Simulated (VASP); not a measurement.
Write the native input for VASP 6.6.1 that does the following.

```
Task                   : single point
Functional             : PBE
Dispersion             : D3(BJ)
Potentials or basis    : VASP PAW PBE potentials, release 64 (N)
Cutoff                 : 520 eV
k mesh                 : 3 × 2 × 1
Occupations            : gaussian, width 0.05 eV
Spin                   : no spin polarisation
Dipole correction      : yes
Further INCAR settings : ALGO = Normal; EDIFF = 1e-06; NBANDS = 12
```

The structure of N2 lies in POSCAR:

```
N
1.0
    6.4600897544      0.0000000000      0.0000000000
    0.0000000000      6.7788694381      0.0000000000
    0.0000000000      0.0000000000     24.0167812915
N
2
Direct
   -0.0003706934      0.9998861005      0.6390191009
   -0.0006670688      0.9985702352      0.6848447481
```

The input as run:

INCAR

```
  PREC = Accurate
  ENCUT = 520
  EDIFF = 1E-6
  ISMEAR = 0
  SIGMA = 0.05
  LREAL = False
  LASPH = True
  NELM = 60
  ALGO = Normal
  ISIF = 2
  LWAVE = False
  LCHARG = False
  LDIPOL = True
  IDIPOL = 3
  DIPOL = 0.5 0.5 0.662
  GGA = PE
  IVDW = 12
  NBANDS = 12
```

KPOINTS

```
regular mesh
0
Gamma
  3 2 1
```

Potentials or basis: VASP PAW PBE potentials, release 64 (N).

Launch:

```console
$ cat potpaw_PBE.64/N/POTCAR > POTCAR
$ mpirun -np 1 vasp_std > vasp.out
```

It gave:

| Item | Value |
| --- | --- |
| Largest force | 1.993 eV/Å |
| Gap between the frontier levels | 8.20 eV, indirect (the least direct gap lies 1.3 meV higher) |
| Dispersion energy per atom | -0.007 eV |

Caveat: the k points lie up to 0.46 Å⁻¹ apart; the standard files for N, O and F lose accuracy on very short bonds.

It took 87 s on 1 thread of AMD EPYC 7R43 64-Core Processor (Zen 3) (shared host), peak memory 0.75 GiB.
